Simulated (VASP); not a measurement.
Here is a VASP 6.6.1 calculation.

File INCAR:

```
PREC = Accurate
ENCUT = 500
EDIFF = 1E-6
ISMEAR = -1
SIGMA = 0.01
LREAL = F
LASPH = T
NELM = 120
ALGO = Normal
ISIF = 2
LWAVE = F
LCHARG = T
GGA = PE
LELF = T
LVHAR = T
NBANDS = 16
ISYM = 0
GGA_COMPAT = F
```

File KPOINTS:

```
Automatic mesh
0
Gamma
  3 3 3
  0.25 0.25 0.25
```

File POSCAR:

```
CdTe
1.0
    0.0000000000      3.2781244367      3.2781244367
    3.2781244367      0.0000000000      3.2781244367
    3.2781244367      3.2781244367      0.0000000000
Cd Te
1 1
Direct
   -0.0007977045     -0.0007977045     -0.0007977045
    0.7507977045      0.7507977045      0.7507977045
```

Potentials or basis: VASP PAW PBE potentials, release 64 (Cd, Te).

Run with:

```bash
$ cat potpaw_PBE.64/Cd/POTCAR potpaw_PBE.64/Te/POTCAR > POTCAR
$ mpirun -np 1 vasp_std > vasp.out
```

(1) What does it give for the band gap on the k mesh?

(2) What does it give for the pressure?

(3) Predict the largest force.

Answers

(1) 1.29 eV.

(2) 1.6 GPa.

(3) 0.079 eV/Å.

Caveat: spin-orbit coupling is left out, which moves the levels of the heavy elements; a shifted mesh leaves out Γ, where band edges can lie.

The PBE single point behind this (2 atoms in its input) needed 1.7 min (wall time) on one MPI rank of Intel Xeon 8259CL. The host was shared with other jobs, which can slow a run.
